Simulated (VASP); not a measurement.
# BaZrO3 (Pm-3m) in VASP: notebook

Runs on BaZrO3. Level: PBE. Tasks: single point.

Everything below comes from runs of VASP 6.6.1. Logs are shortened: lines on timing, memory, paths and dates and some standing lists are left out, and cuts for length are marked.

## 1. The cell of the first run

The structure is cubic, space group Pm-3m (No. 221). Conventional cell: a = 4.209 Å, b = 4.209 Å, c = 4.209 Å, α = 90.00°, β = 90.00°, γ = 90.00°. Ba (site symmetry m-3m) has 12 O at 2.98 Å and 8 Zr at 3.64 Å within 3.9 Å. Within 2.8 Å of Zr (site symmetry m-3m) lie 6 O at 2.10 Å. Within 2.8 Å of O (site symmetry 4/mmm) lie 2 Zr at 2.10 Å.

## 2. Single point, PBE

Contents of INCAR:

```
  PREC = Accurate
  ENCUT = 1340
  EDIFF = 1E-6
  ISMEAR = -1
  SIGMA = 0.05
  LREAL = F
  LASPH = T
  NELM = 120
  ALGO = Normal
  ISIF = 2
  LWAVE = F
  LCHARG = F
  GGA = PE
  NBANDS = 28
  GGA_COMPAT = F
```

Contents of KPOINTS:

```
Automatic mesh
0
Gamma
  6 6 6
```

Contents of POSCAR:

```
BaZrO3
1.0
    4.2085209466      0.0000000000      0.0000000000
    0.0000000000      4.2085209466      0.0000000000
    0.0000000000      0.0000000000      4.2085209466
Ba Zr O
1 1 3
Direct
    0.0000000000      0.0000000000      0.0000000000
    0.5000000000      0.5000000000      0.5000000000
    0.5000000000      0.5000000000      0.0000000000
    0.5000000000      0.0000000000      0.5000000000
    0.0000000000      0.5000000000      0.5000000000
```

Potentials or basis: VASP PAW PBE potentials, release 64 (Ba_sv, Zr_sv, O_h).

The run is started by

```
$ cat potpaw_PBE.64/Ba_sv/POTCAR potpaw_PBE.64/Zr_sv/POTCAR potpaw_PBE.64/O_h/POTCAR > POTCAR
$ mpirun -np 1 vasp_std > vasp.out
```

OUTCAR:

```text
PREC = Accurate
   ENCUT = 1340
   EDIFF = 1E-6
   ISMEAR = -1
   LREAL = F
   LASPH = T
   NELM = 120
   ISIF = 2
   GGA = PE

 ion  position               nearest neighbor table
   1  0.000  0.000  0.000-   3 2.98   4 2.98   5 2.98   4 2.98   5 2.98   3 2.98   5 2.98   5 2.98
                             3 2.98   4 2.98   4 2.98   3 2.98   2 3.64   2 3.64   2 3.64   2 3.64
   2  0.500  0.500  0.500-   3 2.10   4 2.10   5 2.10   3 2.10   4 2.10   5 2.10   1 3.64   1 3.64
                             1 3.64   1 3.64   1 3.64   1 3.64   1 3.64   1 3.64
   3  0.500  0.500  0.000-   2 2.10   2 2.10   1 2.98   1 2.98   1 2.98   1 2.98
   4  0.500  0.000  0.500-   2 2.10   2 2.10   1 2.98   1 2.98   1 2.98   1 2.98
   5  0.000  0.500  0.500-   2 2.10   2 2.10   1 2.98   1 2.98   1 2.98   1 2.98

  LATTYP: Found a simple cubic cell.
 ALAT       =     4.2085209466

  Lattice vectors:

 A1 = (   4.2085209466,   0.0000000000,   0.0000000000)
 A2 = (   0.0000000000,   4.2085209466,   0.0000000000)
 A3 = (   0.0000000000,   0.0000000000,   4.2085209466)

Analysis of symmetry for initial positions (statically):
=====================================================================
 Subroutine PRICEL returns:
 Original cell was already a primitive cell.

 Routine SETGRP: Setting up the symmetry group for a
 simple cubic supercell.

 Subroutine GETGRP returns: Found 48 space group operations
 (whereof 48 operations were pure point group operations)
 out of a pool of 48 trial point group operations.

The static configuration has the point symmetry O_h .

Analysis of symmetry for dynamics (positions and initial velocities):
=====================================================================
 Subroutine PRICEL returns:
 Original cell was already a primitive cell.

 Routine SETGRP: Setting up the symmetry group for a
 simple cubic supercell.

 Subroutine GETGRP returns: Found 48 space group operations
 (whereof 48 operations were pure point group operations)
 out of a pool of 48 trial point group operations.

The dynamic configuration has the point symmetry O_h .

 Subroutine INISYM returns: Found 48 space group operations
 (whereof 48 operations are pure point group operations),
 and found     1 'primitive' translations

----------------------------------------------------------------------------------------

                                     Primitive cell

  volume of cell :      74.5398

  direct lattice vectors                    reciprocal lattice vectors
     4.208520947  0.000000000  0.000000000     0.237613169  0.000000000  0.000000000
     0.000000000  4.208520947  0.000000000     0.000000000  0.237613169  0.000000000
     0.000000000  0.000000000  4.208520947     0.000000000  0.000000000  0.237613169

  length of vectors
     4.208520947  4.208520947  4.208520947     0.237613169  0.237613169  0.237613169

  position of ions in fractional coordinates (direct lattice)
     0.000000000  0.000000000  0.000000000
     0.500000000  0.500000000  0.500000000
     0.500000000  0.500000000  0.000000000
     0.500000000  0.000000000  0.500000000
     0.000000000  0.500000000  0.500000000

  ion indices of the primitive-cell ions
   primitive index   ion index
                 1           1
                 2           2
                 3           3
                 4           4
                 5           5

----------------------------------------------------------------------------------------

 KPOINTS: Automatic mesh

Automatic generation of k-mesh.
 Grid dimensions read from file:
 generate k-points for:    6    6    6

 Generating k-lattice:

  Cartesian coordinates                     Fractional coordinates (reciprocal lattice)
     0.039602195  0.000000000  0.000000000     0.166666667  0.000000000  0.000000000
     0.000000000  0.039602195  0.000000000     0.000000000  0.166666667  0.000000000
     0.000000000  0.000000000  0.039602195     0.000000000  0.000000000  0.166666667

  Length of vectors
     0.039602195  0.039602195  0.039602195

  Shift w.r.t. Gamma in fractional coordinates (k-lattice)
     0.000000000  0.000000000  0.000000000

 Subroutine IBZKPT returns following result:
 ===========================================

 Found     20 irreducible k-points:

 Following reciprocal coordinates:
            Coordinates               Weight
  0.000000  0.000000  0.000000      1.000000
  0.166667  0.000000  0.000000      6.000000
  0.333333  0.000000  0.000000      6.000000
  0.500000  0.000000  0.000000      3.000000
  0.166667  0.166667  0.000000     12.000000
  0.333333  0.166667  0.000000     24.000000
[... 12 lines left out ...]
  0.500000  0.500000  0.333333      6.000000
  0.500000  0.500000  0.500000      1.000000
   k-points           NKPTS =     20   k-points in BZ     NKDIM =     20   number of bands    NBANDS=     28
   number of dos      NEDOS =    301   number of ions     NIONS =      5
   total plane-waves  NPLWV = 125000
   dimension x,y,z NGX =    50 NGY =   50 NGZ =   50
   dimension x,y,z NGXF=   100 NGYF=  100 NGZF=  100
   ions per type =               1   1   3
   NGX,Y,Z   is equivalent  to a cutoff of  19.75, 19.75, 19.75 a.u.
   NGXF,Y,Z  is equivalent  to a cutoff of  39.50, 39.50, 39.50 a.u.
 SYSTEM =  unknown system
   PREC   = accura    normal or accurate (medium, high low for compatibility)
   ISTART =      0    job   : 0-new  1-cont  2-samecut
   ICHARG =      2    charge: 1-file 2-atom 10-const
   ISPIN  =      1    spin polarized calculation?
   LNONCOLLINEAR =      F non collinear calculations
   LSORBIT =      F    spin-orbit coupling
   LASPH  =      T    aspherical Exc in radial PAW
   ENCUT  = 1340.0 eV  98.49 Ry    9.92 a.u.  12.56 12.56 12.56*2*pi/ulx,y,z
   NELM   =    120;   NELMIN=  2; NELMDL= -5     # of ELM steps
   EDIFF  = 0.1E-05   stopping-criterion for ELM
   LREAL  =      F    real-space projection
   EDIFFG = 0.1E-04   stopping-criterion for IOM
   NSW    =      0    number of steps for IOM
   IBRION =     -1    ionic relax: 0-MD 1-quasi-New 2-CG
   NFREE  =      0    steps in history (QN), initial steepest desc. (CG)
   ISIF   =      2    stress and relaxation
   ISYM   =      2    0-nonsym 1-usesym 2-fastsym
   POTIM  = 0.5000    time-step for ionic-motion
   TEBEG  =    0.0;   TEEND  =   0.0 temperature during run
   PSTRESS=    0.0 pullay stress
   NELECT =      40.0000    total number of electrons
   NUPDOWN=      -1.0000    fix difference up-down
   EMIN   =  10.00;   EMAX   =-10.00  energy-range for DOS
   EFERMI =   0.00;   METHOD = LEGACY
   ISMEAR =    -1;   SIGMA  =   0.05  broadening in eV -4-tet -1-fermi 0-gaus
   EFERMI_NEDOS =   21; number of points for ismear=-14 and -15
   IALGO  =     38    algorithm
   IMIX   =      4    mixing-type and parameters
     AMIX     =   0.40;   BMIX     =  1.00
     AMIX_MAG =   1.60;   BMIX_MAG =  1.00
  volume/ion in A,a.u.               =      14.91       100.60
  Fermi-wavevector in a.u.,A,eV,Ry     =   1.330348  2.513994 24.079950  1.769826
  Thomas-Fermi vector in A             =   2.459442
   LORBIT       =      0    0 simple, 1 ext, 2 COOP (PROOUT), +10 PAW based schemes
   GGA     = PE    functional components
   LHFCALC =     F    Hartree Fock is set to
   AEXX    =    0.0000 exact exchange contribution
   IVDW    =     0    specifies the selected vdW correction
   LEPSILON=     F    determine dielectric tensor
   LRPA    =     F    only Hartree local field effects (RPA)
 non-spin polarized calculation
  energy-cutoff  :     1340.00
  volume of cell :       74.54
 maximum number of plane-waves:      8340
   NGX = 25   NGY = 25   NGZ = 25

 number of electron      39.9999998 magnetization

 Free energy of the ion-electron system (eV)
  ---------------------------------------------------
  ext. energy  EPLUGINS =         0.00000000
  ---------------------------------------------------
  free energy    TOTEN  =       -41.73502912 eV

  energy without entropy =      -41.73502912  energy(sigma->0) =      -41.73502912

 E-fermi :   5.0793     XC(G=0): -10.7123

 val. band max:        4.0073618593   @ k =   0.5000   0.5000   0.5000
 cond. band min:       7.1749060101   @ k =   0.0000   0.0000   0.0000
 fundamental gap:      3.1675441508
 Fermi energy:         5.0792631635

 k-point     1 :       0.0000    0.0000    0.0000
  band No.  band energies     occupation
      1     -43.0848      2.00000
      2     -21.3413      2.00000
      3     -21.2295      2.00000
      4     -21.2295      2.00000
      5     -21.2295      2.00000
      6     -12.3382      2.00000
[... 20 lines left out ...]
     27      11.3300      0.00000
     28      11.3300      0.00000

 k-point     2 :       0.1667    0.0000    0.0000
  band No.  band energies     occupation
      1     -43.0840      2.00000
      2     -21.4217      2.00000
      3     -21.2279      2.00000
      4     -21.2279      2.00000
      5     -21.1949      2.00000
      6     -12.3414      2.00000
[... 20 lines left out ...]
     27      11.3308      0.00000
     28      12.1298      0.00000

 k-point     3 :       0.3333    0.0000    0.0000
  band No.  band energies     occupation
      1     -43.0825      2.00000
      2     -21.5488      2.00000
      3     -21.2247      2.00000
      4     -21.2247      2.00000
      5     -21.1546      2.00000
      6     -12.4386      2.00000
[... 20 lines left out ...]
     27      11.5561      0.00000
     28      11.7338      0.00000

 k-point     4 :       0.5000    0.0000    0.0000
  band No.  band energies     occupation
      1     -43.0817      2.00000
      2     -21.6065      2.00000
      3     -21.2231      2.00000
      4     -21.2231      2.00000
      5     -21.1382      2.00000
      6     -12.4948      2.00000
[... 454 lines left out ...]
     27      12.1948      0.00000
     28      12.8731      0.00000

 k-point    19 :       0.5000    0.5000    0.3333
  band No.  band energies     occupation
      1     -43.0764      2.00000
      2     -21.4514      2.00000
      3     -21.4514      2.00000
      4     -21.3934      2.00000
      5     -21.2280      2.00000
      6     -11.4304      2.00000
[... 20 lines left out ...]
     27      12.4523      0.00000
     28      13.1926      0.00000

 k-point    20 :       0.5000    0.5000    0.5000
  band No.  band energies     occupation
      1     -43.0757      2.00000
      2     -21.4491      2.00000
      3     -21.4491      2.00000
      4     -21.4491      2.00000
      5     -21.2195      2.00000
      6     -11.1593      2.00000
[... 20 lines left out ...]
     27      13.0738      0.00000
     28      13.0738      0.00000

------------------------ aborting loop because EDIFF is reached ----------------------------------------

  FORCE on cell =-STRESS in cart. coord.  units (eV):
  Direction    XX          YY          ZZ          XY          YZ          ZX
  --------------------------------------------------------------------------------------
  -------------------------------------------------------------------------------------
  Total        1.3540128      1.3540128      1.3540128     -0.0000000     -0.0000000      0.0000000
  in kB       29.1034776     29.1034776     29.1034776     -0.0000000     -0.0000000      0.0000000
  external PRESSURE =      29.1034776 kB  Pullay stress =       0.0000000 kB

 VOLUME and BASIS-vectors are now :
 -----------------------------------------------------------------------------
  energy-cutoff  :     1340.00
  volume of cell :       74.54
      direct lattice vectors                 reciprocal lattice vectors
     4.208520947  0.000000000  0.000000000     0.237613169  0.000000000  0.000000000
     0.000000000  4.208520947  0.000000000     0.000000000  0.237613169  0.000000000
     0.000000000  0.000000000  4.208520947     0.000000000  0.000000000  0.237613169

 POSITION                                       TOTAL-FORCE (eV/Angst)
 -----------------------------------------------------------------------------------
      0.00000      0.00000      0.00000         0.000000      0.000000      0.000000
      2.10426      2.10426      2.10426         0.000000      0.000000      0.000000
      2.10426      2.10426      0.00000         0.000000      0.000000      0.000000
      2.10426      0.00000      2.10426         0.000000      0.000000      0.000000
      0.00000      2.10426      2.10426         0.000000      0.000000      0.000000
 -----------------------------------------------------------------------------------
    total drift:                                0.000000     -0.000000      0.000000

  FREE ENERGIE OF THE ION-ELECTRON SYSTEM (eV)
  ---------------------------------------------------
  free  energy   TOTEN  =       -41.7350291189 eV

  energy  without entropy=      -41.7350291188  energy(sigma->0) =      -41.73502912
```

It took 2.6 min on 1 thread of Intel Xeon Platinum 8259CL at 2.50GHz (Skylake/Cascade Lake), shared host; peak memory 0.47 GiB.

What came out:

```
Free energy            : -41.7350 eV
Pressure               : 2.9 GPa
Band gap on the k mesh : 3.17 eV (least direct gap 3.40 eV)
```

Levels at points of the mesh, in eV from the valence-band top:
| k point | band 16 | band 17 | band 18 | band 19 | band 20 | band 21 | band 22 | band 23 | band 24 | band 25 |
| --- | --- | --- | --- | --- | --- | --- | --- | --- | --- | --- |
| (0.00, 0.00, 0.00) | -0.97 | -0.97 | -0.23 | -0.23 | -0.23 | 3.17 | 3.17 | 3.17 | 4.64 | 4.64 |
| (0.50, 0.00, 0.00) | -1.71 | -1.71 | -1.65 | -0.47 | -0.47 | 3.60 | 5.63 | 5.63 | 6.39 | 6.63 |
| (0.50, 0.50, 0.00) | -2.36 | -0.93 | -0.93 | -0.81 | -0.08 | 5.60 | 5.60 | 6.39 | 6.43 | 7.61 |
| (0.50, 0.50, 0.50) | -2.53 | -2.53 | 0.00 | 0.00 | 0.00 | 5.94 | 5.94 | 5.94 | 6.90 | 6.90 |

Caveat: spin-orbit coupling is left out, which moves the levels of the heavy elements.

## 3. Single point, PBE

This run uses another cell than the first one, of 14.65 Å³/atom.

Contents of INCAR:

```
SYSTEM = BaZrO3
PREC = Accurate
ENCUT = 1340
EDIFF = 1E-6
ISMEAR = -1
SIGMA = 0.05
LREAL = .FALSE.
LASPH = .TRUE.
NELM = 120
ALGO = Normal
ISIF = 2
LWAVE = .FALSE.
LCHARG = .FALSE.
GGA = PE
NBANDS = 28
GGA_COMPAT = .FALSE.
```

Contents of KPOINTS:

```
regular mesh
0
G
  6 6 6
  0 0 0
```

Changes to POSCAR since step 2:

```diff
@@ -2,5 +2,5 @@
 1.0
-    4.2085209466      0.0000000000      0.0000000000
-    0.0000000000      4.2085209466      0.0000000000
-    0.0000000000      0.0000000000      4.2085209466
+    4.1837776461      0.0000000000      0.0000000000
+    0.0000000000      4.1837776461      0.0000000000
+    0.0000000000      0.0000000000      4.1837776461
 Ba Zr O
```

Potentials or basis: VASP PAW PBE potentials, release 64 (Ba_sv, Zr_sv, O_h).

The run is started by

```
$ cat potpaw_PBE.64/Ba_sv/POTCAR potpaw_PBE.64/Zr_sv/POTCAR potpaw_PBE.64/O_h/POTCAR > POTCAR
$ mpirun -np 1 vasp_std > vasp.out
```

OUTCAR:

```text
SYSTEM = BaZrO3
   PREC = Accurate
   ENCUT = 1340
   EDIFF = 1E-6
   ISMEAR = -1
   LREAL = .FALSE.
   LASPH = .TRUE.
   NELM = 120
   ISIF = 2
   GGA = PE

 ion  position               nearest neighbor table
   1  0.000  0.000  0.000-   3 2.96   4 2.96   5 2.96   4 2.96   5 2.96   3 2.96   5 2.96   5 2.96
                             3 2.96   4 2.96   4 2.96   3 2.96   2 3.62   2 3.62   2 3.62   2 3.62
   2  0.500  0.500  0.500-   3 2.09   4 2.09   5 2.09   3 2.09   4 2.09   5 2.09   1 3.62   1 3.62
                             1 3.62   1 3.62   1 3.62   1 3.62   1 3.62   1 3.62
[... 820 lines left out ...]
  -------------------------------------------------------------------------------------
  Total        2.6948600      2.6948600      2.6948600     -0.0000000     -0.0000000      0.0000000
  in kB       58.9577641     58.9577641     58.9577641     -0.0000000     -0.0000000      0.0000000
  external PRESSURE =      58.9577641 kB  Pullay stress =       0.0000000 kB

 VOLUME and BASIS-vectors are now :
 -----------------------------------------------------------------------------
  energy-cutoff  :     1340.00
  volume of cell :       73.23
      direct lattice vectors                 reciprocal lattice vectors
     4.183777646  0.000000000  0.000000000     0.239018438  0.000000000  0.000000000
     0.000000000  4.183777646  0.000000000     0.000000000  0.239018438  0.000000000
     0.000000000  0.000000000  4.183777646     0.000000000  0.000000000  0.239018438

 POSITION                                       TOTAL-FORCE (eV/Angst)
 -----------------------------------------------------------------------------------
      0.00000      0.00000      0.00000         0.000000      0.000000      0.000000
      2.09189      2.09189      2.09189         0.000000      0.000000      0.000000
      2.09189      2.09189      0.00000         0.000000      0.000000      0.000000
      2.09189      0.00000      2.09189         0.000000      0.000000      0.000000
      0.00000      2.09189      2.09189         0.000000      0.000000      0.000000
 -----------------------------------------------------------------------------------
    total drift:                                0.000000     -0.000000      0.000000

  FREE ENERGIE OF THE ION-ELECTRON SYSTEM (eV)
  ---------------------------------------------------
  free  energy   TOTEN  =       -41.6974813676 eV

  energy  without entropy=      -41.6974813676  energy(sigma->0) =      -41.69748137
```

stdout:

```text
POSCAR found type information on POSCAR BaZrO
 POSCAR found :  3 types and       5 ions
 scaLAPACK will be used
 LDA part: xc-table for (Slater+PW92), standard interpolation
 POSCAR, INCAR and KPOINTS ok, starting setup
 FFT: planning ... GRIDC
 FFT: planning ... GRID_SOFT
 FFT: planning ... GRID
 WAVECAR not read
 entering main loop
```

It took 2.1 min on 1 thread of AMD EPYC 7R13 (Zen 3), shared host; peak memory 0.43 GiB.

Results:

```yaml
Free_energy: -41.6975 eV
Pressure: 5.9 GPa
Band_gap_on_the_k_mesh: 3.21 eV (least direct gap 3.42 eV)
```

Caveat: the cell stands under pressure; spin-orbit coupling is left out, which moves the levels of the heavy elements. A k mesh can miss the band edges.
